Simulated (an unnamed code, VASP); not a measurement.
**One calculation of EuS, two programs**

```
Eu S
1.0
     0.00000    2.97850    2.97850
     2.97850    0.00000    2.97850
     2.97850    2.97850    0.00000
Eu S
1 1
Direct
  0.00000 0.00000 0.00000
  0.50000 0.50000 0.50000
```

Alike in both runs: functional PBE0; k mesh 4 × 4 × 4; occupations fermi-dirac, width 0.05 eV; collinear spin.

|  | VASP | unnamed code |
| --- | --- | --- |
| version | VASP 6.6.1 | unnamed code |
| potentials or method | VASP PAW PBE potentials, release 64 (Eu, S) | unnamed-code PAW |
| plane-wave cutoff (eV) | 520 | 420 |
| valence electrons in the cell | 23 | 23 |
| task | single point | band structure |

```tsv
	VASP	unnamed code	unnamed code less VASP
gap on the k mesh at the Fermi level (eV)	1.23	1.40	+0.167
least direct gap on the mesh (eV)	1.47	1.65	+0.184
pressure (GPa)	-0.1	0.5	+0.67
net moment per atom (μB)	3.50	3.50	0.000
size of the moment on the site where the two differ most (μB)	6.71	6.89	+0.176
```

Site moments also hang on the region over which each program counts them.

The k mesh is coarse, so the values compare programs but aren't converged. Neither program's run includes spin-orbit coupling. Noted on the unnamed code's run: the magnetic or orbital state may not be the lowest.

Cost of the runs:

|  | VASP | unnamed code |
| --- | --- | --- |
| wall time | not given | 215 s |
| run on | 1 core | 2 threads |
| processor | Intel Xeon Platinum 8259CL (Skylake/Cascade Lake) | Arm Neoverse V1 |
| launch command | `mpirun -np 1 vasp_std > vasp.out` | `dft run input.yaml --threads 2 --pin off --max-ram 5632MiB --backend cpu --events-out ev --progress --plain --runs-dir out` |

Each run was timed once on a host shared with other jobs, which can slow it. A time includes anything else that the run computed. The unnamed code was a development build. These times show the scale of the cost.
